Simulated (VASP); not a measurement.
Runs of VASP 6.6.1 on Sr. The structure is that of space group P6_3/mmc (No. 194), or close to it. The cells are those of the table. This isn't the form of Sr at room conditions, which is fcc.

| cell | further INCAR settings | gap on the mesh (eV) | pressure (GPa) |
| --- | --- | --- | --- |
| a = 4.482, b = 4.482, c = 7.614 Å, angles 90.0, 90.0, 120.0°, 2 atoms | ALGO = Fast; EDIFF = 1e-06; NBANDS = 17 | none | -2.0 |
| a = 4.655, b = 4.655, c = 7.050 Å, angles 90.0, 90.0, 120.0°, 2 atoms | ALGO = Fast; EDIFF = 1e-07; NBANDS = 17 | none | -1.9 |
| a = 4.655, b = 4.655, c = 7.614 Å, angles 90.0, 90.0, 120.0°, 2 atoms | ALGO = Fast; EDIFF = 1e-06; NBANDS = 17 | none | -2.3 |
| a = 4.655, b = 4.655, c = 7.332 Å, angles 90.0, 90.0, 120.0°, 2 atoms | ALGO = Fast; EDIFF = 1e-06; NBANDS = 17 | none | (a) |

Alike in all rows: task single point; level PBEsol; potentials or basis VASP PAW PBE potentials, release 64 (Sr_sv); no spin polarisation; k mesh 12 × 12 × 8; cutoff (eV) 520; smearing gaussian 0.15 eV.

**Question.** Fill in the values left out.

**Answer.** (a) -2.1.

Caveats: the PAW data sets were made with another functional, which shifts forces and pressure a little.

A k mesh can miss the band edges, and the runs leave out spin-orbit coupling on Sr.

A gap of «none» marks levels without a gap at the run's occupations.

Time and hardware: 4 timed runs behind this (PBEsol single point; inputs of 2 atoms) took 93 s to 1.8 min of wall time each, on one MPI rank of Intel Xeon 6975P-C (Granite Rapids). Launch command: `mpirun -np 1 vasp_std > vasp.out`. The hosts were shared, so the times are rough.
